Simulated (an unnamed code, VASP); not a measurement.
# NaTlTe2 in VASP and in the unnamed code

Contents of INCAR:

```
PREC = Accurate
ENCUT = 520
EDIFF = 1E-7
ISMEAR = -1
SIGMA = 0.02
LREAL = F
LASPH = T
NELM = 80
ALGO = Normal
ISIF = 2
LWAVE = F
LCHARG = F
GGA = PE
NBANDS = 24
```

KPOINTS

```
Automatic mesh
0
Gamma
  6 6 4
```

The input POSCAR:

```
NaTlTe2
1.0
    4.6345929456      0.0000000000      0.0000000000
    0.0000000000      4.6345929456      0.0000000000
    0.0000000000      0.0000000000      7.4229362640
Na Te Tl
1 2 1
Direct
    0.0000000000      0.0000000000      0.0000000000
    0.0000000000      0.5000000000      0.2685705920
    0.5000000000      0.0000000000      0.7314294080
    0.5000000000      0.5000000000      0.5000000000
```

Input for the unnamed code:

```yaml
crystal:
  lattice:
    - [4.6345929456, 0.0, 0.0]
    - [0.0, 4.6345929456, 0.0]
    - [0.0, 0.0, 7.422936264]
  atoms:
    - { symbol: Na, position: [0.0, 0.0, 0.0] }
    - { symbol: Te, position: [0.0, 0.5, 0.268570592] }
    - { symbol: Tl, position: [0.5, 0.5, 0.5] }
    - { symbol: Te, position: [0.5, 0.0, 0.731429408] }
kpoints:
  mp_grid: { grid: [6, 6, 4] }
  band_path:
    path:
      - [0.0, 0.0, 0.0]
      - [0.0, 0.5, 0.0]
      - [0.5, 0.5, 0.0]
      - [0.0, 0.0, 0.5]
      - [0.0, 0.5, 0.5]
      - [0.5, 0.5, 0.5]
      - [0.0, 0.140625, 0.0]
    npoints: 1
hamiltonian:
  xc: pbe
scf:
  occupations: { method: fermi_dirac, width: 0.02 }
  n_extra_bands: 5
output:
  forces: true
  stress: true
  eigenvalues: true
```

Alike in both runs: task single point; functional PBE; k mesh 6 × 6 × 4; occupations fermi-dirac, width 0.02 eV; no spin polarisation.

```csv
,VASP,unnamed code
version,VASP 6.6.1,unnamed code
potentials or method,"VASP PAW PBE potentials, release 64 (Na_pv, Te, Tl_d)","plane waves, PAW"
plane-wave cutoff (eV),520,420
valence electrons in the cell,32,54
```

|  | VASP | unnamed code | unnamed code less VASP |
| --- | --- | --- | --- |
| pressure (GPa) | 0.9 | 0.9 | +0.01 |
| rms of the force components (eV/Å) | 0.051 | 0.052 | +0.0012 |

VASP's potentials hold 32 valence electrons a cell and the unnamed code's 54, so a difference there can come from the potentials and not from the codes.

Neither program's run includes spin-orbit coupling.

How long it took:

- unnamed code: 7.2 s of wall time on 2 threads of an Arm Neoverse V2, started by `dft run input.yaml --threads 2 --pin off --max-ram 2764MiB --backend cpu --events-out ev --progress --plain --runs-dir out`.

Each run was timed once on a shared host, so it is rough. A time includes anything else that the run computed. The unnamed code was a development build. These times show the scale of the cost.
